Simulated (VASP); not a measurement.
# AlSi15C15 (a cell with a defect) in VASP: a series of runs, part 2 of 2

VASP 6.6.1.

## (3) Single point, PBE, collinear spin

INCAR reads:

```
  ALGO = Normal
  EDIFF = 1E-6
  ENCUT = 520
  GGA = PE
  GGA_COMPAT = F
  ISIF = 2
  ISMEAR = -1
  ISPIN = 2
  LASPH = T
  LCHARG = F
  LORBIT = 11
  LREAL = Auto
  LWAVE = F
  MAGMOM = 0 0 0 0 0.02 0 0 0 0.02 0 0 0 0.02 0.04 0.02 0 0.01 0 0 0.01 0.02 0.01 0 0.02 0 0.03 0 0.01 0 0.01 0
  NBANDS = 86
  NELM = 200
  NUPDOWN = 1.0
  PREC = Accurate
  SIGMA = 0.01
```

KPOINTS reads:

```
k-points
0
Gamma
  1 1 1
```

POSCAR reads:

```
AlSi15C15
1.0
    6.1879230300      0.0000000600      0.0000000000
   -3.0939615600      5.3588985100      0.0000000000
    0.0000000000      0.0000000000     10.1287833600
Si Al C
15 1 15
Direct
    0.3302482704      0.1652088539      0.9405674856
   -0.0063014571     -0.0047669464      0.6900170368
    0.0032409141      0.0038671962      0.1867837133
    0.3302437773      0.6658105156      0.9405777041
    0.1584547853      0.8296064446      0.4406326041
   -0.0063119988      0.4992361450      0.6900156512
    0.0032540418      0.5001109625      0.1867866889
    0.8305795235      0.1656778882      0.9393609737
    0.6926849717      0.3084843571      0.4298735056
    0.4939841861     -0.0026305354      0.6912280810
    0.4980793612     -0.0005923417      0.1879312151
    0.8311192685      0.6659400830      0.9388336958
    0.6925941620      0.8847582151      0.4298936872
    0.4930443304      0.4969224242      0.7018129596
    0.5001160314      0.5004217221      0.1881460388
    0.1595246443      0.3301477871      0.4357922667
    0.3274338478      0.1633674867      0.7506449351
    0.1712750275      0.3359999331      0.2366264893
   -0.0035326481     -0.0016291678     -0.0022376626
    0.3274308965      0.6648521505      0.7506514578
    0.1650392889      0.8328944748      0.2495436255
   -0.0050375031      0.5091686396      0.5053773490
   -0.0035258801      0.4988586966     -0.0022144883
    0.8282765734      0.1645152933      0.7485727509
    0.6685511026      0.3332831633      0.2470394287
    0.4881101042     -0.0055910444      0.5031439292
    0.4979563522     -0.0006381408     -0.0004312047
    0.8254350383      0.6631211525      0.7506530516
    0.6685462909      0.8359848057      0.2470311146
   -0.0050143182     -0.0134130286      0.5053851293
    0.5002581206      0.5005154572     -0.0006203910
```

Potentials or basis: VASP PAW PBE potentials, release 64 (Si, Al, C).

The run is started by

```console
> cat potpaw_PBE.64/Si/POTCAR potpaw_PBE.64/Al/POTCAR potpaw_PBE.64/C/POTCAR > POTCAR
> mpirun -np 1 vasp_gam > vasp.out
```

OUTCAR:

```text
EDIFF = 1E-6
   ENCUT = 520
   GGA = PE
   ISIF = 2
   ISMEAR = -1
   ISPIN = 2
   LASPH = T
   LORBIT = 11
   LREAL = Auto
   NELM = 200
   NUPDOWN = 1.0
   PREC = Accurate

 ion  position               nearest neighbor table
   1  0.330  0.165  0.941-  19 1.88  27 1.88  31 1.89  17 1.92  14 3.00   3 3.05  11 3.08  15 3.08
                            10 3.09  12 3.09   4 3.09   8 3.09   8 3.09   4 3.10  12 3.10   2 3.11
   2  0.994  0.995  0.690-  30 1.87  28 1.88  24 1.89  17 1.89   6 3.07  12 3.08   5 3.08  10 3.09
                            14 3.09   8 3.09  10 3.10  14 3.10  13 3.10   1 3.11   6 3.12  16 3.14
   3  0.003  0.004  0.187-  18 1.85  21 1.89  29 1.89  19 1.91  13 2.98   1 3.05  16 3.07   7 3.07
                            15 3.07  11 3.08   8 3.08  12 3.10  11 3.11  15 3.11   7 3.12   5 3.12
   4  0.330  0.666  0.941-  23 1.88  27 1.88  31 1.89  20 1.92  14 3.00   7 3.05  11 3.08  15 3.08
                            10 3.09  12 3.09   1 3.09   8 3.09   8 3.09   1 3.10  12 3.10   6 3.11
   5  0.158  0.830  0.441-  22 1.84  30 1.84  26 1.88  21 1.94  13 3.07   9 3.07   6 3.08   2 3.08
                            16 3.09  16 3.09  10 3.11   3 3.12   7 3.12  11 3.14
   6  0.994  0.499  0.690-  22 1.87  28 1.88  24 1.89  20 1.89   2 3.07  12 3.08   5 3.08  10 3.09
                            14 3.09   8 3.09  10 3.10  14 3.10   9 3.10   4 3.11   2 3.12  16 3.14
   7  0.003  0.500  0.187-  18 1.85  21 1.89  25 1.89  23 1.91   9 2.98   4 3.05  16 3.07   3 3.07
                            15 3.07  11 3.08   8 3.08  12 3.10  11 3.11  15 3.11   3 3.12   5 3.12
   8  0.831  0.166  0.939-  19 1.88  23 1.88  27 1.88  24 1.93   7 3.08   3 3.08  11 3.08   4 3.09
                             1 3.09  10 3.09  12 3.09  12 3.09   6 3.09   2 3.09   1 3.09   4 3.09
   9  0.693  0.308  0.430-  22 1.82  26 1.86  25 1.87  13 2.62  16 2.82  11 2.97   7 2.98   5 3.07
                             6 3.10  10 3.14
  10  0.494  0.997  0.691-  20 1.88  17 1.88  24 1.88  26 1.91   1 3.09   4 3.09   6 3.09   2 3.09
                             8 3.09  14 3.10  14 3.10   2 3.10   6 3.10   5 3.11   9 3.14  13 3.14
  11  0.498  0.999  0.188-  25 1.89  29 1.89  21 1.89  27 1.91   9 2.97  13 2.97   7 3.08   3 3.08
                             4 3.08   1 3.08   8 3.08  15 3.09  15 3.09   3 3.11   7 3.11   5 3.14
[... 353 lines left out ...]
      6      -4.0512      1.00000
[... 65 lines left out ...]
     72      12.0567      0.00000
     73      12.5422      0.00000
 [bands above 73 left out]

------------------------ aborting loop because EDIFF is reached ----------------------------------------

  FORCE on cell =-STRESS in cart. coord.  units (eV):
  Direction    XX          YY          ZZ          XY          YZ          ZX
  --------------------------------------------------------------------------------------
  -------------------------------------------------------------------------------------
  Total       18.8031523     21.4825579     -5.8617053     -2.3290830     -1.4533002     -2.5301660
  in kB       89.6940278    102.4752186    -27.9612669    -11.1100964     -6.9324732    -12.0692942
  external PRESSURE =      54.7359932 kB  Pullay stress =       0.0000000 kB

 VOLUME and BASIS-vectors are now :
 -----------------------------------------------------------------------------
  energy-cutoff  :      520.00
  volume of cell :      335.88
      direct lattice vectors                 reciprocal lattice vectors
     6.187923030  0.000000060  0.000000000     0.161605112  0.093302757  0.000000000
    -3.093961560  5.358898510  0.000000000    -0.000000002  0.186605511  0.000000000
     0.000000000  0.000000000 10.128783360     0.000000000  0.000000000  0.098728541

 POSITION                                       TOTAL-FORCE (eV/Angst)
 -----------------------------------------------------------------------------------
      1.53240      0.88534      9.52680        -0.006696      0.004946      0.002389
      3.06972      5.33335      6.98903        -0.004497     -0.003146      0.009216
      0.00809      0.02072      1.89189        -0.001133     -0.000647     -0.007357
     -0.01647      3.56801      9.52691         0.000443     -0.007429      0.001319
     -1.58626      4.44578      4.46307         0.000279      0.000842      0.004725
      4.60425      2.67536      6.98902        -0.005999     -0.001706      0.008975
[... 23 lines left out ...]
      3.10443      5.28702      5.11894         0.009914     -0.006858     -0.006282
      1.54698      2.68221     10.12250        -0.003171     -0.000250      0.000562
 -----------------------------------------------------------------------------------
    total drift:                                0.071555      0.028159      0.019312

  FREE ENERGIE OF THE ION-ELECTRON SYSTEM (eV)
  ---------------------------------------------------
  free  energy   TOTEN  =      -210.7256689669 eV

  energy  without entropy=     -210.7256689668  energy(sigma->0) =     -210.72566897

 total charge

# of ion       s       p       d       tot
------------------------------------------
    1        0.668   0.984   0.000   1.652
    2        0.666   0.979   0.000   1.646
    3        0.665   0.985   0.000   1.649
    4        0.668   0.984   0.000   1.652
    5        0.676   0.998   0.000   1.674
    6        0.666   0.979   0.000   1.646
[... 23 lines left out ...]
   30        0.813   1.768   0.000   2.581
   31        0.780   1.793   0.000   2.573
--------------------------------------------------
tot         22.473  41.789   0.000  64.262

 magnetization (x)

# of ion       s       p       d       tot
------------------------------------------
    1        0.000   0.005   0.000   0.006
    2        0.004   0.001   0.000   0.004
    3        0.002   0.003   0.000   0.005
    4        0.000   0.005   0.000   0.006
    5        0.010   0.014   0.000   0.023
    6        0.004   0.001   0.000   0.004
[... 23 lines left out ...]
   30        0.007   0.002   0.000   0.008
   31       -0.000   0.000   0.000  -0.000
--------------------------------------------------
tot          0.163   0.162   0.000   0.325
```

OSZICAR:

```text
N       E                     dE             d eps       ncg     rms          rms(c)
DAV:   1     0.838979005347E+03    0.83898E+03   -0.62886E+04   344   0.136E+03
DAV:   2    -0.127733133902E+03   -0.96671E+03   -0.87962E+03   520   0.266E+02
DAV:   3    -0.242230093654E+03   -0.11450E+03   -0.11266E+03   424   0.887E+01
DAV:   4    -0.245780632521E+03   -0.35505E+01   -0.35379E+01   416   0.169E+01
DAV:   5    -0.245861393525E+03   -0.80761E-01   -0.80675E-01   400   0.274E+00    0.361E+01
DAV:   6    -0.211607993623E+03    0.34253E+02   -0.10871E+02   386   0.249E+01    0.157E+01
DAV:   7    -0.210847522531E+03    0.76047E+00   -0.10820E+01   416   0.817E+00    0.726E+00
DAV:   8    -0.210727157302E+03    0.12037E+00   -0.73060E-01   400   0.244E+00    0.259E+00
DAV:   9    -0.210721189242E+03    0.59681E-02   -0.11971E-01   392   0.114E+00    0.837E-01
DAV:  10    -0.210723316885E+03   -0.21276E-02   -0.17713E-02   416   0.397E-01    0.341E-01
DAV:  11    -0.210724788728E+03   -0.14718E-02   -0.33084E-03   408   0.184E-01    0.174E-01
DAV:  12    -0.210725556471E+03   -0.76774E-03   -0.92013E-04   384   0.102E-01    0.677E-02
DAV:  13    -0.210725652338E+03   -0.95867E-04   -0.13340E-04   408   0.391E-02    0.297E-02
DAV:  14    -0.210725664289E+03   -0.11951E-04   -0.17368E-05   400   0.147E-02    0.111E-02
DAV:  15    -0.210725667675E+03   -0.33856E-05   -0.66043E-06   408   0.847E-03    0.534E-03
DAV:  16    -0.210725668693E+03   -0.10179E-05   -0.76041E-07   216   0.338E-03    0.237E-03
DAV:  17    -0.210725668967E+03   -0.27401E-06   -0.57864E-07   208   0.233E-03
   1 F= -.21072567E+03 E0= -.21072567E+03  d E =-.142280E-10  mag=     1.0000
```

stdout:

```text
POSCAR found type information on POSCAR SiAlC
 POSCAR found :  3 types and      31 ions
 scaLAPACK will be used
 LDA part: xc-table for (Slater+PW92), standard interpolation
 POSCAR, INCAR and KPOINTS ok, starting setup
 FFT: planning ... GRIDC
 FFT: planning ... GRID_SOFT
 FFT: planning ... GRID
 WAVECAR not read
 entering main loop
```

Run time: 2.4 min. Hardware: 1 thread of Intel Xeon 8481C, shared host; peak memory 0.56 GiB.

What came out:

```yaml
Free_energy: -210.7257 eV
Pressure: 5.5 GPa
Largest_force: 0.023 eV/Å
Net_moment: 1.00 μB per cell
Site_moments: Si +0.01, +0.00, +0.02, +0.03, +0.06 (each value once); Al -0.00; C +0.01, -0.00, +0.00, +0.02 (each value once) μB
Valence_electrons_inside_the_program's_atomic_spheres: Si 1.65, 1.67, 1.64, 1.66 (each value once); Al 0.82; C 2.58, 2.59, 2.57, 2.56 (each value once)
```

Forces in eV/Å, atoms in the order of the input:
```
Si  -0.007  0.005  0.002
Si  -0.004 -0.003  0.009
Si  -0.001 -0.001 -0.007
Si   0.000 -0.007  0.001
Si   0.000  0.001  0.005
Si  -0.006 -0.002  0.009
Si  -0.002  0.000 -0.006
Si   0.007  0.003  0.007
Si   0.002 -0.004 -0.003
Si  -0.001  0.001  0.011
Si   0.004  0.002  0.003
Si  -0.003 -0.001  0.005
Si  -0.001  0.009 -0.002
Si   0.002  0.000  0.004
Si   0.000  0.000 -0.005
Al  -0.014 -0.009 -0.014
C    0.006 -0.008 -0.005
C   -0.005  0.001  0.004
C    0.004  0.005  0.004
C   -0.003  0.004 -0.005
C    0.003 -0.002 -0.002
C    0.000  0.013 -0.003
C    0.005  0.001  0.001
C    0.006  0.006 -0.005
C   -0.005  0.004 -0.002
C   -0.019 -0.011 -0.004
C    0.006  0.002 -0.002
C    0.018  0.008  0.005
C   -0.001 -0.009 -0.001
C    0.010 -0.007 -0.006
C   -0.003  0.000  0.001
```

Stress tensor (GPa, compression positive):
```
 8.97 -1.11 -1.21
-1.11 10.25 -0.69
-1.21 -0.69 -2.80
```

Caveat: the k points lie up to 1.17 Å⁻¹ apart, too coarse for converged energies, forces and pressures; the total moment is fixed, so each spin has its own Fermi level and the state may be an excited one.

## (4) Single point, PBE, collinear spin

INCAR reads:

```
  ALGO = Normal
  EDIFF = 1E-6
  ENCUT = 520
  GGA = PE
  GGA_COMPAT = F
  ISIF = 2
  ISMEAR = -1
  ISPIN = 2
  LASPH = T
  LCHARG = T
  LELF = T
  LORBIT = 11
  LREAL = Auto
  LVHAR = T
  LWAVE = F
  MAGMOM = 0 0.04 0.02 0 0.02 0 0 0 0.02 0 0 0 0.02 0 0 0 0.01 0 0 0.02 0 0.01 0 0.01 0.02 0.03 0 0.01 0 0.01 0
  NBANDS = 86
  NELM = 200
  NUPDOWN = 1.0
  PREC = Accurate
  SIGMA = 0.01
```

KPOINTS is that of step 3.

POSCAR reads:

```
AlSi15C15
1.0
    6.1879230300      0.0000000560      0.0000000000
   -3.0939615635      5.3588985120      0.0000000000
    0.0000000000      0.0000000000     10.1287833600
Si Al C
15 1 15
Direct
    0.3345177603      0.1680912498      0.9406531307
    0.0028431901      0.0053101852      0.7019092897
   -0.0007492955     -0.0018652187      0.1882069524
    0.3340334347      0.6676950025      0.9394324666
    0.1911931025      0.8058018407      0.4299324877
    0.0005329625      0.5047298551      0.6901131077
   -0.0004475872      0.4950086268      0.1867981826
    0.8339534115      0.1680916308      0.9406510302
    0.6701452894      0.3399310988      0.4406467039
    0.5023842993      0.0043951141      0.6913285482
    0.5002341957      0.0001121706      0.1880303134
    0.8338005295      0.6672246676      0.9389470589
    0.6149820742      0.8058196169      0.4299342603
    0.5045694495      0.5047345526      0.6901143265
    0.4958222699      0.4950094091      0.1867981570
    0.1698361731      0.3393008266      0.4357604445
    0.3364473952      0.1709824198      0.7507578304
    0.1636878924      0.3270089183      0.2367101303
   -0.0007485332     -0.0018706212     -0.0005236956
    0.3352291535      0.6700866887      0.7486043180
    0.1663534965      0.8296893827      0.2470813275
   -0.0094341885      0.5034582273      0.5054370865
    0.0008909951      0.5018365317     -0.0021602042
    0.8349106985      0.1709796822      0.7507552485
    0.6667901366      0.3332166597      0.2495767911
    0.5053389134      0.0103245526      0.5032062074
    0.5003512889      0.0003190612     -0.0003376691
    0.8366492694      0.6729242710      0.7507950643
    0.6637004118      0.8296920570      0.2470810243
    0.5132633762      0.5034743875      0.5054345373
    0.5013213621      0.5018394910     -0.0021612211
```

The run is started by

```console
> cat potpaw_PBE.64/Si/POTCAR potpaw_PBE.64/Al/POTCAR potpaw_PBE.64/C/POTCAR > POTCAR
> mpirun -np 1 vasp_gam > vasp.out
```

It took 2.6 min on 1 thread of Intel Xeon 8481C, shared host; peak memory 0.55 GiB.

The run converged. Its results:

```
Free energy                                           : -210.7261 eV
Pressure                                              : 5.5 GPa
Largest force                                         : 0.017 eV/Å
Net moment                                            : 1.00 μB per cell
Site moments                                          : Si +0.01, +0.06, +0.03, +0.00, +0.02 (each value once); Al -0.00; C +0.01, -0.00, +0.02, +0.00 (each value once) μB
Valence electrons inside the program's atomic spheres : Si 1.65, 1.64, 1.66, 1.67 (each value once); Al 0.82; C 2.58, 2.59, 2.57, 2.56 (each value once)
```

Forces in eV/Å, atoms in the order of the input:
```
Si   0.001  0.000  0.003
Si   0.000  0.001  0.002
Si   0.000  0.008 -0.002
Si   0.000  0.000  0.003
Si   0.006 -0.006  0.003
Si   0.000 -0.003  0.002
Si   0.002  0.001  0.002
Si   0.000  0.000  0.004
Si   0.000 -0.001  0.012
Si   0.000  0.003  0.005
Si   0.000  0.001 -0.005
Si  -0.001  0.000 -0.002
Si  -0.005 -0.006  0.003
Si   0.001 -0.003  0.002
Si  -0.003  0.001  0.002
Al   0.000  0.004 -0.004
C    0.007 -0.004 -0.009
C   -0.001  0.007 -0.004
C   -0.001  0.001 -0.003
C    0.000 -0.009  0.001
C   -0.010  0.010 -0.004
C   -0.010  0.000  0.002
C   -0.003 -0.004  0.004
C   -0.007 -0.003 -0.007
C    0.003 -0.001  0.003
C   -0.001  0.012 -0.008
C    0.000  0.000 -0.003
C   -0.001 -0.016 -0.007
C    0.007  0.009 -0.005
C    0.011 -0.003  0.002
C    0.002 -0.003  0.005
```

Stress tensor (GPa, compression positive):
```
10.89  0.00  0.00
 0.00  8.33  1.39
 0.00  1.39 -2.79
```

Caveat: the k points lie up to 1.17 Å⁻¹ apart, too coarse for converged energies, forces and pressures; the total moment is fixed, so each spin has its own Fermi level and the state may be an excited one.

## (5) Single point, PBE, collinear spin

INCAR reads:

```
PREC     = Accurate       # precision mode
ENCUT    = 520            # plane-wave cutoff, eV
EDIFF    = 1E-6           # SCF threshold, eV
ISMEAR   = -1             # smearing method
SIGMA    = 0.01           # smearing width, eV
LREAL    = Auto         
LASPH    = True           # aspherical terms in the spheres
NELM     = 200            # most SCF steps
ALGO     = Normal         # electronic algorithm
ISIF     = 2              # what is computed and relaxed
LWAVE    = False          # write WAVECAR
LCHARG   = False          # write CHGCAR
ISPIN    = 2              # spin polarisation
MAGMOM   = 0 0.01 0 0 0 0 0 0 0.02 0 0 0 0.02 0 0 0.03 0 0.01 0.01 0 0 0.05 0.01 0.02 0.01 0.02 0 0.01 0 0.19 0 # initial moments
LORBIT   = 11             # projections on sites
NUPDOWN  = 1.0            # fixed moment
GGA      = PE             # functional
NBANDS   = 86             # bands
GGA_COMPAT= False
```

KPOINTS reads:

```
Automatic mesh
0
Gamma
  1 1 1
```

POSCAR reads:

```
AlSi15C15
1.0
    6.1879230300      0.0000000600      0.0000000000
   -3.0939615600      5.3588985100      0.0000000000
    0.0000000000      0.0000000000     10.1287833600
Si Al C
15 1 15
Direct
    0.3345177168      0.1680912557      0.9406531526
    0.0028432249      0.0053102330      0.7019092765
   -0.0007493942     -0.0018653087      0.1882069082
    0.3340333731      0.6676950447      0.9394324730
    0.1911930294      0.8058017857      0.4299324850
    0.0005329301      0.5047298423      0.6901130917
   -0.0004475383      0.4950086282      0.1867981507
    0.8339533307      0.1680916234      0.9406510793
    0.6701453072      0.3399310430      0.4406467037
    0.5023842893      0.0043951140      0.6913285388
    0.5002342394      0.0001121443      0.1880302828
    0.8338004949      0.6672246066      0.9389470247
    0.6149821422      0.8058196950      0.4299342621
    0.5045694866      0.5047345018      0.6901143752
    0.4958222565      0.4950093691      0.1867981507
    0.1698361276      0.3393008818      0.4357604308
    0.3364474253      0.1709823349      0.7507577889
    0.1636879193      0.3270089902      0.2367101669
   -0.0007484513     -0.0018705336     -0.0005236562
    0.3352292345      0.6700867675      0.7486043220
    0.1663535458      0.8296893441      0.2470813039
   -0.0094340757      0.5034583125      0.5054371111
    0.0008910767      0.5018365239     -0.0021601805
    0.8349107845      0.1709797169      0.7507552220
    0.6667901883      0.3332166035      0.2495767665
    0.5053389649      0.0103245041      0.5032062410
    0.5003512870      0.0003190898     -0.0003376516
    0.8366492030      0.6729242853      0.7507951083
    0.6637004954      0.8296921376      0.2470810078
    0.5132633817      0.5034743547      0.5054345441
    0.5013213835      0.5018395039     -0.0021612665
```

The run is started by

```console
> cat potpaw_PBE.64/Si/POTCAR potpaw_PBE.64/Al/POTCAR potpaw_PBE.64/C/POTCAR > POTCAR
> mpirun -np 1 vasp_gam > vasp.out
```

It took 88 s on 1 thread of Intel Xeon 8481C, shared host; peak memory 0.56 GiB.

It converged, with:

* Free energy: -210.7261 eV
* Pressure: 5.5 GPa
* Largest force: 0.017 eV/Å
* Net moment: 1.00 μB per cell
* Site moments: Si +0.01, +0.06, +0.03, +0.00, +0.02 (each value once); Al -0.00; C +0.01, -0.00, +0.02, +0.00 (each value once) μB
* Valence electrons inside the program's atomic spheres: Si 1.65, 1.64, 1.66, 1.67 (each value once); Al 0.82; C 2.58, 2.59, 2.57, 2.56 (each value once)

Forces on the atoms (eV/Å):
```
Si   0.001  0.000  0.003
Si   0.000  0.001  0.002
Si   0.000  0.008 -0.001
Si   0.000  0.000  0.003
Si   0.006 -0.006  0.003
Si   0.000 -0.003  0.002
Si   0.002  0.001  0.002
Si   0.000  0.000  0.004
Si   0.000 -0.001  0.012
Si   0.000  0.003  0.005
Si   0.000  0.001 -0.004
Si   0.000  0.000 -0.002
Si  -0.005 -0.006  0.003
Si   0.001 -0.003  0.002
Si  -0.003  0.001  0.002
Al   0.000  0.004 -0.004
C    0.007 -0.004 -0.009
C   -0.001  0.007 -0.004
C   -0.001  0.001 -0.003
C    0.000 -0.009  0.001
C   -0.010  0.010 -0.004
C   -0.010  0.000  0.002
C   -0.003 -0.004  0.004
C   -0.007 -0.003 -0.007
C    0.003 -0.001  0.003
C   -0.001  0.012 -0.008
C    0.000  0.000 -0.003
C   -0.001 -0.016 -0.007
C    0.007  0.009 -0.005
C    0.011 -0.003  0.002
C    0.002 -0.003  0.005
```

Stress tensor (GPa, compression positive):
```
10.89  0.00  0.00
 0.00  8.33  1.39
 0.00  1.39 -2.79
```

Caveat: the k points lie up to 1.17 Å⁻¹ apart, too coarse for converged energies, forces and pressures; the total moment is fixed, so each spin has its own Fermi level and the state may be an excited one.
